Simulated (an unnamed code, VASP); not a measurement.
## Two plane-wave programs on AlN

```
Al N
1.0
    -1.63784    2.83682    0.00000
     0.00000    0.00000    4.10063
     4.91352    2.83682    0.00000
Al N
4 4
Direct
  0.61221 0.75000 0.22930
  0.00000 0.75000 0.66667
  0.00000 0.25000 0.33333
  0.50000 0.25000 0.83333
  0.50000 0.25000 0.16667
  0.00000 0.25000 0.66667
  0.00000 0.75000 0.33333
  0.50000 0.75000 0.83333
```

Alike in both runs: task single point; functional LDA; k mesh 8 × 6 × 4; occupations gaussian, width 0.05 eV; no spin polarisation.

|  | VASP | unnamed code |
| --- | --- | --- |
| version | VASP 6.6.1 | unnamed code |
| potentials or method | VASP PAW LDA potentials, release 64 (Al, N), cutoff 520 eV | scalar-relativistic, plane waves, PAW |
| valence electrons in the cell | 32 | 32 |

The unnamed code gave:

- gap on the k mesh at the Fermi level (eV): 3.00
- least direct gap on the mesh (eV): 3.00
- pressure (GPa): 18.8
- traceless stress, the component that is largest in VASP (GPa): 41.29
- rms of the force components (eV/Å): 6.979

Q: What did VASP give for the same quantities?

A: gap on the k mesh at the Fermi level (eV): 3.00; least direct gap on the mesh (eV): 3.00; pressure (GPa): 19.6; traceless stress, the component that is largest in VASP (GPa): 41.80; rms of the force components (eV/Å): 7.042.

LDA's correlation is that of Perdew and Zunger in VASP and of Perdew and Wang (1992) in the unnamed code. Atom by atom the forces differ by 0.064 eV/Å (rms over components).

Run times:

|  | VASP | unnamed code |
| --- | --- | --- |
| wall time | not given | 12 s |
| run on | 1 core | 2 threads |
| processor | Intel Xeon 6975P-C | Arm Neoverse N1 |
| launch command | `mpirun -np 1 vasp_std > vasp.out` | `dft run input.yaml --threads 2 --pin off --max-ram 4096MiB --backend cpu --events-out ev --progress --plain --runs-dir out` |

Each run was timed once on a host shared with other jobs, which can slow it. A run may also have computed things that aren't shown. The unnamed code was a development build.
